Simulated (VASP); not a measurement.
Wanted: the native input for a VASP 6.6.1 run.

```yaml
Task: single point
Functional: PBEsol
Potentials_or_basis: VASP PAW PBE potentials, release 64 (Hf_pv, Ru_pv)
Cutoff: 520 eV
k_mesh: 8 × 8 × 8
Occupations: gaussian, width 0.05 eV
Spin: no spin polarisation
Dipole_correction: no
Further_INCAR_settings: ALGO = Fast; EDIFF = 1e-06; NBANDS = 34
```

The structure of HfRu3 lies in POSCAR:

```
HfRu3
1.0
    3.9029708763      0.0000000000      0.0000000000
    0.0000000000      3.9029708763      0.0000000000
    0.0000000000      0.0000000000      4.0200600026
Hf Ru
1 3
Direct
    0.0000000000      0.0000000000      0.0000000000
    0.0000000000      0.5000000000      0.5000000000
    0.5000000000      0.5000000000      0.0000000000
    0.5000000000      0.0000000000      0.5000000000
```

One way to write it, as run:

INCAR

```
  ALGO = Fast
  EDIFF = 1E-6
  ENCUT = 520
  GGA = PS
  ISIF = 2
  ISMEAR = 0
  LASPH = T
  LCHARG = F
  LREAL = F
  LWAVE = F
  NBANDS = 34
  NELM = 80
  PREC = Accurate
  SIGMA = 0.05
```

KPOINTS

```
k-points
0
Gamma
  8 8 8
```

Potentials or basis: VASP PAW PBE potentials, release 64 (Hf_pv, Ru_pv).

Command:

```bash
$ cat potpaw_PBE.64/Hf_pv/POTCAR potpaw_PBE.64/Ru_pv/POTCAR > POTCAR
$ mpirun -np 1 vasp_std > vasp.out
```

Results of the run:

- Pressure: -7.9 GPa
- Band gap on the k mesh: zero (bands 26 and 27 overlap by 3.00 eV)

Caveat: the cell stands under tension; the PAW data sets were made with another functional, which shifts forces and pressure a little; spin-orbit coupling is left out, which moves the levels of the heavy elements.

Run time: 120 s on 1 thread of Intel(R) Xeon(R) Platinum 8488C (Sapphire Rapids) (shared host), peak memory 0.25 GiB.
